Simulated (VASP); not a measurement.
# Si4P (I4/mmm) in VASP: notebook, part 2 of 2

VASP 6.6.1.

## (4) Relaxation of cell and atoms, PBE

This run uses another cell than the first one, of 18.28 Å³/atom.

INCAR

```
PREC     = Accurate       # precision mode
ENCUT    = 600            # plane-wave cutoff, eV
EDIFF    = 1E-6           # SCF threshold, eV
ISMEAR   = 0              # smearing method
SIGMA    = 0.1            # smearing width, eV
LREAL    = F              # projectors in reciprocal space
LASPH    = T              # aspherical terms in the spheres
NELM     = 100            # most SCF steps
ALGO     = Normal         # electronic algorithm
ISIF     = 3              # what is computed and relaxed
LWAVE    = F              # write WAVECAR
LCHARG   = F              # write CHGCAR
GGA      = PE             # functional
IBRION   = 2              # ionic algorithm
NSW      = 90             # ionic steps
EDIFFG   = -0.04          # ionic threshold
```

KPOINTS

```
Automatic mesh
0
Gamma
  6 6 6
```

POSCAR

```
Si4P
1.0
   -2.0687383500      2.0687383500      5.3399075700
    2.0687383500     -2.0687383500      5.3399075700
    2.0687383500      2.0687383500     -5.3399075700
Si P
4 1
Direct
    0.7500000000      0.2500000000      0.5000000000
    0.2500000000      0.7500000000      0.5000000000
    0.6142181200      0.6142181200      0.0000000000
    0.3857818800      0.3857818800      0.0000000000
    0.0000000000      0.0000000000      0.0000000000
```

On the command line:

```
> cat potpaw_PBE.64/Si/POTCAR potpaw_PBE.64/P/POTCAR > POTCAR
> mpirun -np 1 vasp_std > vasp.out
```

It took 21 min on 1 thread of Oxide Virtual Turin-like, shared host; peak memory 0.33 GiB.

The run converged. Its results:

| Quantity | Value |
| --- | --- |
| Free energy | -24.2751 eV |
| Relaxed volume | 16.88 Å³/atom |
| Relaxed cell | a = 5.401 Å, b = 5.401 Å, c = 5.401 Å, α = 132.36°, β = 132.36°, γ = 69.66° |
| Space group after relaxing (to 0.1 Å) | I4/mmm (No. 139) |
| Energy gained by relaxing | 101.9 meV/atom |
| Ionic steps | 22 |
| Pressure after relaxing | 0.2 GPa |
| Largest force after relaxing | 0.036 eV/Å |
| Band gap on the k mesh | zero (an odd number of electrons rules out a gap without spin polarisation) |

Forces on the atoms (eV/Å):
```
Si   0.000  0.000  0.000
Si   0.000  0.000  0.000
Si   0.000  0.000  0.036
Si   0.000  0.000 -0.036
P    0.000  0.000  0.000
```

Stress tensor (GPa, compression positive):
```
0.29 0.00 0.00
0.00 0.29 0.00
0.00 0.00 0.16
```

Step by step:
| step | energy change (eV) | largest force (eV/Å) | pressure (GPa) | volume (Å³) |
| --- | --- | --- | --- | --- |
| 1 | 0.0000 | 0.2464 | -7.73 | 91.41 |
| 2 | -0.3296 | 0.1613 | 1.65 | 80.21 |
| 3 | -0.3328 | 0.1017 | 0.59 | 81.06 |
| 4 | -0.3526 | 0.2991 | 0.63 | 81.32 |
| 5 | -0.3938 | 0.9553 | 1.13 | 81.99 |
| 6 | -0.2884 | 2.9030 | 2.43 | 82.84 |
| 7 | -0.3913 | 1.2208 | 1.32 | 82.15 |
| 8 | -0.3961 | 1.2022 | 1.28 | 82.26 |
| 9 | -0.4103 | 1.1609 | 1.14 | 82.59 |
| 10 | -0.4385 | 1.0832 | 0.74 | 83.24 |
| 11 | -0.4716 | 0.8630 | -0.13 | 84.47 |
| 12 | -0.4806 | 0.8422 | -0.52 | 85.02 |
| 13 | -0.4821 | 0.7317 | -1.39 | 86.04 |
| 14 | -0.4865 | 0.7990 | -0.95 | 85.53 |
| 15 | -0.5017 | 0.4425 | -0.62 | 85.17 |
| 16 | -0.5076 | 0.0714 | -0.21 | 84.76 |
| 17 | -0.5076 | 0.0576 | -0.19 | 84.75 |
| 18 | -0.5080 | 0.0580 | -0.11 | 84.68 |
| 19 | -0.5089 | 0.0599 | 0.13 | 84.47 |
| 20 | -0.5086 | 0.0636 | 0.63 | 84.06 |
| 21 | -0.5091 | 0.0615 | 0.33 | 84.31 |
| 22 | -0.5095 | 0.0360 | 0.25 | 84.39 |

Final structure:
```
Si P
1.0
    -2.18135    2.18135    4.43388
     2.18135   -2.18135    4.43388
     2.18135    2.18135   -4.43388
Si P
4 1
Direct
  0.75000 0.25000 0.50000
  0.25000 0.75000 0.50000
  0.62798 0.62798 0.00000
  0.37202 0.37202 0.00000
  0.00000 0.00000 0.00000
```

Levels at points of the mesh, in eV from the Fermi level:
| k point | band 9 | band 10 | band 11 | band 12 | band 13 | band 14 |
| --- | --- | --- | --- | --- | --- | --- |
| (0.00, 0.00, 0.00) | -2.73 | -2.73 | -0.57 | 0.08 | 0.08 | 3.18 |
| (0.50, 0.00, 0.00) | -1.45 | -0.54 | -0.46 | 0.00 | 2.01 | 2.14 |
| (0.50, 0.50, 0.00) | -1.97 | -0.94 | 2.07 | 3.78 | 4.10 | 4.59 |
| (0.50, 0.50, 0.50) | 0.04 | 0.27 | 0.54 | 0.54 | 1.38 | 1.55 |

Caveat: an odd number of electrons without spin polarisation forces a metal; a magnetic or distorted state may lie lower.

## (5) Single point, PBE

This run uses another cell than the first one, of 16.90 Å³/atom.

INCAR

```
SYSTEM = Si4P
PREC = Accurate
ENCUT = 520
EDIFF = 1E-6
ISMEAR = 0
SIGMA = 0.1
LREAL = .False.
LASPH = .True.
NELM = 100
ALGO = Fast
ISIF = 2
LWAVE = .False.
LCHARG = .False.
GGA = PE
NBANDS = 18
```

KPOINTS

```
Automatic mesh
0
Gamma
  12 12 12
  0 0 0
```

POSCAR

```
Si4P
1.0
   -2.1694833490      2.1694833490      4.4883995343
    2.1694833490     -2.1694833490      4.4883995343
    2.1694833490      2.1694833490     -4.4883995343
Si P
4 1
Direct
    0.7500000000      0.2500000000      0.5000000000
    0.2500000000      0.7500000000      0.5000000000
    0.6268290889      0.6268290889      0.0000000000
    0.3731709111      0.3731709111      0.0000000000
    0.0000000000      0.0000000000      0.0000000000
```

On the command line:

```
> cat potpaw_PBE.64/Si/POTCAR potpaw_PBE.64/P/POTCAR > POTCAR
> mpirun -np 1 vasp_std > vasp.out
```

Run time: 6 min. Hardware: 1 thread of Oxide Virtual Turin-like, shared host; peak memory 0.34 GiB.

It converged, with:

```yaml
Free_energy: -24.2761 eV
Pressure: -0.1 GPa
Largest_force: 0.007 eV/Å
Band_gap_on_the_k_mesh: zero (an odd number of electrons rules out a gap without spin polarisation)
```

Forces on the atoms (eV/Å):
```
Si   0.000  0.000  0.000
Si   0.000  0.000  0.000
Si   0.000  0.000 -0.007
Si   0.000  0.000  0.007
P    0.000  0.000  0.000
```

Levels at points of the mesh, in eV from the Fermi level:
```
           k point  band 8  band 9  band 10  band 11  band 12  band 13  band 14  band 15
(0.00, 0.00, 0.00)   -3.42   -2.70    -2.70    -0.51     0.23     0.23     3.39     3.66
(0.50, 0.00, 0.00)   -3.03   -1.56    -0.52    -0.45     0.03     2.01     2.01     2.55
(0.50, 0.50, 0.00)   -2.08   -1.99    -1.02     2.15     3.95     4.25     4.42     4.79
(0.50, 0.50, 0.50)    0.07    0.07     0.29     0.53     0.53     1.35     1.49     2.88
```

Caveat: an odd number of electrons without spin polarisation forces a metal; a magnetic or distorted state may lie lower.

## (6) Relaxation of cell and atoms, PBE

INCAR

```
SYSTEM = Si4P
  PREC = Accurate
  ENCUT = 600
  EDIFF = 1E-6
  ISMEAR = 0
  SIGMA = 0.1
  LREAL = .FALSE.
  LASPH = .TRUE.
  NELM = 60
  ALGO = Fast
  ISIF = 3
  LWAVE = .FALSE.
  LCHARG = .FALSE.
  GGA = PE
  IBRION = 2
  NSW = 100
  EDIFFG = -0.01
```

KPOINTS

```
Automatic mesh
0
G
  12 12 12
  0 0 0
```

POSCAR

```
Si4P
1.0
   -2.1865418162      2.1865418162      4.4277310879
    2.1865418162     -2.1865418162      4.4277310879
    2.1865418162      2.1865418162     -4.4277310879
Si P
4 1
Direct
    0.7500000000      0.2500000000      0.5000000000
    0.2500000000      0.7500000000      0.5000000000
    0.6284039498      0.6284039498      0.0000000000
    0.3715960502      0.3715960502      0.0000000000
    0.0000000000      0.0000000000      0.0000000000
```

Potentials or basis: VASP PAW PBE potentials, release 64 (Si, P).

On the command line:

```
> cat potpaw_PBE.64/Si/POTCAR potpaw_PBE.64/P/POTCAR > POTCAR
> mpirun -np 1 vasp_std > vasp.out
```

Run time: 28 min. Hardware: 1 thread of Oxide Virtual Turin-like, shared host; peak memory 0.44 GiB.

Results (log left out):

- Free energy: -24.2765 eV
- Relaxed volume: 16.89 Å³/atom
- Relaxed cell: a = 5.436 Å, b = 5.436 Å, c = 5.436 Å, α = 132.97°, β = 132.97°, γ = 68.70°
- Space group after relaxing (to 0.1 Å): I4/mmm (No. 139)
- Energy gained by relaxing: 1.3 meV/atom
- Ionic steps: 7
- Pressure after relaxing: 0.0 GPa
- Band gap on the k mesh: zero (an odd number of electrons rules out a gap without spin polarisation)

Step by step:
```
step  energy change (eV)  largest force (eV/Å)  pressure (GPa)  volume (Å³)
   1              0.0000                0.0155           -0.15        84.68
   2             -0.0031                0.1762            0.04        84.48
   3             -0.0031                0.2014            0.07        84.45
   4             -0.0056                0.1033            0.08        84.40
   5             -0.0065                0.0095            0.09        84.35
   6             -0.0065                0.0019            0.09        84.35
   7             -0.0065                0.0015           -0.03        84.46
```

Final structure:
```
Si P
1.0
    -2.16893    2.16893    4.48845
     2.16893   -2.16893    4.48845
     2.16893    2.16893   -4.48845
Si P
4 1
Direct
  0.75000 0.25000 0.50000
  0.25000 0.75000 0.50000
  0.62679 0.62679 0.00000
  0.37321 0.37321 0.00000
  0.00000 0.00000 0.00000
```

Levels at points of the mesh, in eV from the Fermi level:
```csv
k point,band 9,band 10,band 11,band 12,band 13,band 14
"(0.00, 0.00, 0.00)",-2.71,-2.71,-0.51,0.23,0.23,3.40
"(0.50, 0.00, 0.00)",-1.56,-0.52,-0.45,0.03,2.00,2.01
"(0.50, 0.50, 0.00)",-2.00,-1.03,2.15,3.95,4.26,4.42
"(0.50, 0.50, 0.50)",0.07,0.29,0.53,0.53,1.35,1.48
```

Caveat: an odd number of electrons without spin polarisation forces a metal; a magnetic or distorted state may lie lower.

## (7) The runs side by side

| task | cell | k mesh | cutoff (eV) | gap on the mesh (eV) | pressure (GPa) | relaxed volume (Å³/atom) | largest force (eV/Å) |
| --- | --- | --- | --- | --- | --- | --- | --- |
| single point | a = 5.401 Å, angles 132.2, 132.2, 69.9°, 5 atoms, atomic positions A | 6 × 6 × 6 | 520 | none | -0.1 | - | - |
| single point | a = 6.089 Å, angles 140.3, 140.3, 57.4°, 5 atoms, atomic positions B | 6 × 6 × 6 | 520 | none | -7.7 | - | 0.25 |
| relaxation of cell and atoms | relaxed from a = 6.089 Å, angles 140.3, 140.3, 57.4°, 5 atoms, atomic positions B | 6 × 6 × 6 | 600 | none | 0.2 | 16.88 | 0.04 |
| single point | a = 5.437 Å, angles 133.0, 133.0, 68.7°, 5 atoms, atomic positions C | 12 × 12 × 12 | 520 | none | -0.1 | - | 0.01 |
| relaxation of cell and atoms | relaxed from a = 5.401 Å, angles 132.2, 132.2, 69.9°, 5 atoms, atomic positions A | 12 × 12 × 12 | 600 | none | 0.0 | 16.89 | - |

Alike in all rows: level PBE; potentials or basis VASP PAW PBE potentials, release 64 (Si, P); no spin polarisation; smearing gaussian 0.1 eV.

Caveats: an odd number of electrons without spin polarisation forces a metal; a magnetic or distorted state may lie lower; the stress differs along the axes, from -12 to -6 GPa (at least some runs).

Total energies depend on the potentials used, so only differences within one code and one set of settings carry meaning.
